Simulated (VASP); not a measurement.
The system is Ho2Sb2N.

```xyz
5
Lattice="4.3275 0.0000 0.0000 -2.1637 3.7477 0.0000 0.0000 0.0000 7.2096" Properties=species:S:1:pos:R:3 pbc="T T T"
Ho    2.1637    1.2492    4.8474
Ho    2.1637    1.2492    2.3621
Sb    0.0000    0.0000    0.0000
Sb    0.0000    0.0000    3.6048
N     2.1637    1.2492    0.0000
```

The cell was generated, and may not be a known phase.

* Program: VASP 6.6.1
* Task: relaxation of cell and atoms
* Functional: PBE
* Potentials or basis: VASP PAW PBE potentials, release 64 (Ho_3, Sb, N), 4f in core
* Cutoff: 600 eV
* k mesh: 4 × 4 × 3
* Occupations: gaussian, width 0.2 eV
* Spin: no spin polarisation

At the start: pressure 13.2 GPa; volume 23.38 Å³/atom.

Q: Where does the relaxation end?

A: Over 8 steps the energy falls by 813.1 meV/atom and the volume is 26.22 Å³/atom (+12.1 %); space group P-6m2 (No. 187, to 0.1 Å) before and after.

Step by step:
| step | energy change (eV) | largest force (eV/Å) | pressure (GPa) | volume (Å³) |
| --- | --- | --- | --- | --- |
| 1 | 0.0000 | 7.5630 | 13.19 | 116.92 |
| 2 | -3.4724 | 1.2325 | -5.57 | 152.57 |
| 3 | -3.4925 | 1.5659 | -4.93 | 149.31 |
| 4 | -3.7591 | 1.2068 | 2.21 | 135.04 |
| 5 | -3.8118 | 0.2667 | -0.23 | 138.85 |
| 6 | -3.9731 | 0.1797 | -0.35 | 135.35 |
| 7 | -4.0589 | 0.0116 | -0.04 | 129.69 |
| 8 | -4.0654 | 0.0412 | -0.20 | 131.09 |

Final structure:
```yaml
crystal:
  lattice:
    - [4.27819, 0.00000, 0.00000]
    - [-2.13909, 3.70502, 0.00000]
    - [0.00000, 0.00000, 8.27015]
  atoms:
    - { symbol: Ho, position: [0.66667, 0.33333, 0.73250] }
    - { symbol: Ho, position: [0.66667, 0.33333, 0.26750] }
    - { symbol: Sb, position: [0.00000, 0.00000, 0.00000] }
    - { symbol: Sb, position: [0.00000, 0.00000, 0.50000] }
    - { symbol: N, position: [0.66667, 0.33333, 0.00000] }
```

Caveat: the k points lie up to 0.42 Å⁻¹ apart in the final cell, too coarse for converged energies and pressures of a metal; the run has no spin polarisation; the relaxation stopped at a loose force limit of 0.08 eV/Å, so its end isn't a converged minimum.

Cost: the PBE cell relaxation behind this (5 atoms in its input) needed 4.6 min of wall time on one MPI rank of Intel Xeon Platinum 8488C (Sapphire Rapids). Command: `mpirun -np 1 vasp_std > vasp.out`. The host was shared with other jobs, which can slow a run.
